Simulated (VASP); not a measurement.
Set up this calculation in VASP 6.6.1, as the native input.

```
Task                   : single point
Functional             : PBEsol
Potentials or basis    : VASP PAW PBE potentials, release 64 (Cr_pv)
Cutoff                 : 520 eV
k mesh                 : 8 × 8 × 8
Occupations            : gaussian, width 0.1 eV
Spin                   : no spin polarisation
Dipole correction      : no
Further INCAR settings : ALGO = Fast; EDIFF = 1e-06; NBANDS = 12
```

The structure of Cr lies in POSCAR:

```
Cr
1.0
    2.3150681020      0.0000000000      0.0000000000
    0.0000000000      2.3150681020      0.0000000000
    0.0000000000      0.0000000000      2.3150681020
Cr
1
Direct
    0.0000000000      0.0000000000      0.0000000000
```

One way to write it, as run:

INCAR

```
  PREC = Accurate
  ENCUT = 520
  EDIFF = 1E-6
  ISMEAR = 0
  SIGMA = 0.1
  LREAL = F
  LASPH = T
  NELM = 100
  ALGO = Fast
  ISIF = 2
  LWAVE = F
  LCHARG = F
  GGA = PS
  NBANDS = 12
```

KPOINTS

```
regular mesh
0
Gamma
  8 8 8
```

Potentials or basis: VASP PAW PBE potentials, release 64 (Cr_pv).

The run is started by

```console
$ cat potpaw_PBE.64/Cr_pv/POTCAR > POTCAR
$ mpirun -np 1 vasp_std > vasp.out
```

It gave:

* Pressure: 0.0 GPa
* Band gap on the k mesh: zero (band 6 reaches 10.97 eV, above the bottom of band 7 at 9.62 eV)

Caveat: the PAW data sets were made with another functional, which shifts forces and pressure a little; the run has no spin polarisation.

Wall time 3.8 s on 1 thread of Intel(R) Xeon(R) Platinum 8559C (Emerald Rapids), on a shared host, peak memory 0.11 GiB.
